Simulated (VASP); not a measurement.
Sr, 1 atom in the cell. Symmetry: Pm-3m, No. 221, cubic system. Conventional cell: a = 3.893 Å, b = 3.893 Å, c = 3.893 Å, α = 90.00°, β = 90.00°, γ = 90.00°. Sr (site symmetry m-3m) has 6 Sr at 3.89 Å within 5.1 Å. This isn't the form of Sr at room conditions, which is fcc.

```yaml
Program: VASP 6.6.1
Task: single point
Functional: revPBE
Potentials_or_basis: VASP PAW PBE potentials, release 64 (Sr_sv)
Cutoff: 500 eV
k_mesh: 13 × 13 × 13
Occupations: fermi-dirac, width 0.1 eV
Spin: no spin polarisation
Dipole_correction: no
Further_INCAR_settings: ALGO = Normal; EDIFF = 1e-06; NBANDS = 11
```

Potentials or basis: VASP PAW PBE potentials, release 64 (Sr_sv).

Command:

```console
$ cat potpaw_PBE.64/Sr_sv/POTCAR > POTCAR
$ mpirun -np 1 vasp_std > vasp.out
```

Hardware: 1 thread of Intel Xeon 8481C (shared host).

Task: How long does it take, and how much memory?

Result: It took 37 s on 1 thread of Intel Xeon 8481C, on a shared host, peak memory 0.19 GiB. Counts: scf iterations 11, k points 84.
